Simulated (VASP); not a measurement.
A run of VASP 6.6.1 is set up as follows.

File INCAR:

```
SYSTEM = SnO
ALGO = Normal
DIPOL = 0.5 0.5 0.406
EDIFF = 1E-6
ENCUT = 520
GGA = PE
GGA_COMPAT = .False.
IDIPOL = 3
ISIF = 2
ISMEAR = 0
IVDW = 12
LASPH = .True.
LCHARG = .True.
LDIPOL = .True.
LELF = .True.
LREAL = .False.
LVACPOTAV = .True.
LVHAR = .True.
LWAVE = .False.
NBANDS = 50
NELM = 120
NELMDL = -8
PREC = Accurate
SIGMA = 0.05
```

The input KPOINTS:

```
k-points
0
Gamma
  7 8 1
  0 0 0
```

Contents of POSCAR:

```
SnO
1.0
    3.9397224397      0.0000000000      0.0000000000
    0.0000000000      3.3762906050      0.0000000000
    0.0000000000      0.0000000000     22.8268132960
Sn O
4 4
Direct
    0.1289478484      0.2500000000      0.3138154483
    0.6289478484      0.7500000000      0.1971365841
   -0.1210521516      0.1250000000      0.6144884577
    0.3789478484      0.6250000000      0.4978095935
    0.4310521516      0.7500000000      0.2846288212
   -0.0689478484      0.2500000000      0.2263232112
    0.1810521516      0.6250000000      0.5853018306
   -0.3189478484      0.1250000000      0.5269962206
```

Potentials or basis: VASP PAW PBE potentials, release 64 (Sn_d, O).

Run with:

```console
$ cat potpaw_PBE.64/Sn_d/POTCAR potpaw_PBE.64/O/POTCAR > POTCAR
$ mpirun -np 1 vasp_std > vasp.out
```

(1) Estimate the largest force.

(2) Predict the band gap on the k mesh.

(3) What does it give for the dispersion energy per atom?

## Answers

(1) 0.166 eV/Å.

(2) 2.33 eV (least direct gap 2.68 eV).

(3) -0.165 eV.

Caveat: the cell differs from its parent crystal (layers slid over each other); spin-orbit coupling is left out, which moves the levels of the heavy elements.

The PBE+D3(BJ) single point behind this (8 atoms in its input) took 8.4 min (wall time) on one MPI rank of AMD EPYC 9R45 (Zen 5). The host was shared, so the time is rough.
